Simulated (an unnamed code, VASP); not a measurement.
## HgTe in VASP and in the unnamed code

File INCAR:

```
SYSTEM = HgTe
PREC = Accurate
ENCUT = 520
EDIFF = 1E-6
ISMEAR = 0
SIGMA = 0.2
LREAL = .FALSE.
LASPH = .TRUE.
NELM = 80
ALGO = Normal
ISIF = 2
LWAVE = .FALSE.
LCHARG = .FALSE.
NBANDS = 16
```

File KPOINTS:

```
regular mesh
0
G
  14 14 14
  0 0 0
```

File POSCAR:

```
HgTe
1.0
    0.0000000000      3.2235000000      3.2235000000
    3.2235000000      0.0000000000      3.2235000000
    3.2235000000      3.2235000000      0.0000000000
Hg Te
1 1
Direct
    0.0000000000      0.0000000000      0.0000000000
    0.7500000000      0.7500000000      0.7500000000
```

Input for the unnamed code:

```yaml
crystal:
  lattice:
    - [0.0, 3.2235, 3.2235]
    - [3.2235, 0.0, 3.2235]
    - [3.2235, 3.2235, 0.0]
  atoms:
    - { symbol: Hg, position: [0.0, 0.0, 0.0] }
    - { symbol: Te, position: [0.75, 0.75, 0.75] }
basis:
  ecutwfc: 420
kpoints:
  mp_grid: { grid: [14, 14, 14] }
hamiltonian:
  xc: lda
scf:
  occupations: { method: gaussian, width: 0.2 }
output:
  forces: true
  stress: true
  eigenvalues: true
```

Alike in both runs: task single point; functional LDA; k mesh 14 × 14 × 14; occupations gaussian, width 0.2 eV; no spin polarisation.

|  | VASP | unnamed code |
| --- | --- | --- |
| version | VASP 6.6.1 | unnamed code |
| potentials or method | VASP PAW LDA potentials, release 64 (Hg, Te) | scalar-relativistic, plane waves, PAW |
| plane-wave cutoff (eV) | 520 | 420 |
| valence electrons in the cell | 18 | 36 |

The unnamed code gave:

```
gap on the k mesh at the Fermi level (eV) : none
pressure (GPa)                            : -0.3
```

**Question.** What did VASP give for the same quantities?

**Answer.** gap on the k mesh at the Fermi level (eV): none; pressure (GPa): 0.0.

LDA's correlation is that of Perdew and Zunger in VASP and of Perdew and Wang (1992) in the unnamed code. A gap of «none» marks a metal or a gap that the smearing closes. VASP's potentials hold 18 valence electrons a cell and the unnamed code's 36, so a difference there can come from the potentials and not from the codes.

Neither program's run includes spin-orbit coupling.

Run times:

- unnamed code: 11 s of wall time on 1 thread of an Arm Neoverse V2, started by `dft run input.yaml --threads 1 --pin off --max-ram 2560MiB --backend cpu --events-out ev --progress --plain --runs-dir out`.

Each run was timed once on a host shared with other jobs, which can slow it. A time includes anything else that the run computed. The unnamed code was a development build.
